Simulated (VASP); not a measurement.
A run of VASP 6.6.1 is set up as follows.

Contents of INCAR:

```
  ALGO = Normal
  EDIFF = 1E-6
  ENCUT = 500
  GGA = PE
  GGA_COMPAT = F
  ISIF = 2
  ISMEAR = -1
  LASPH = T
  LCHARG = T
  LELF = T
  LREAL = F
  LVHAR = T
  LWAVE = F
  NBANDS = 14
  NELM = 120
  PREC = Accurate
  SIGMA = 0.1
```

Contents of KPOINTS:

```
k-points
0
Gamma
  18 18 18
```

The input POSCAR:

```
Rh
1.0
    0.0000000000      1.8933077601      1.8933077601
    1.8933077601      0.0000000000      1.8933077601
    1.8933077601      1.8933077601      0.0000000000
Rh
1
Direct
    0.0000000000      0.0000000000      0.0000000000
```

Potentials or basis: VASP PAW PBE potentials, release 64 (Rh_pv).

Run with:

```console
$ cat potpaw_PBE.64/Rh_pv/POTCAR > POTCAR
$ mpirun -np 1 vasp_std > vasp.out
```

Question: Estimate the pressure.

Answer: 10.1 GPa.

Question: What does it give for the band gap on the k mesh?

Answer: Zero (an odd number of electrons rules out a gap without spin polarisation).

Caveat: the cell stands under pressure.

Time and hardware: the PBE single point behind this took 28 s of wall time on one MPI rank of Intel Xeon 8481C. The host was shared with other jobs.
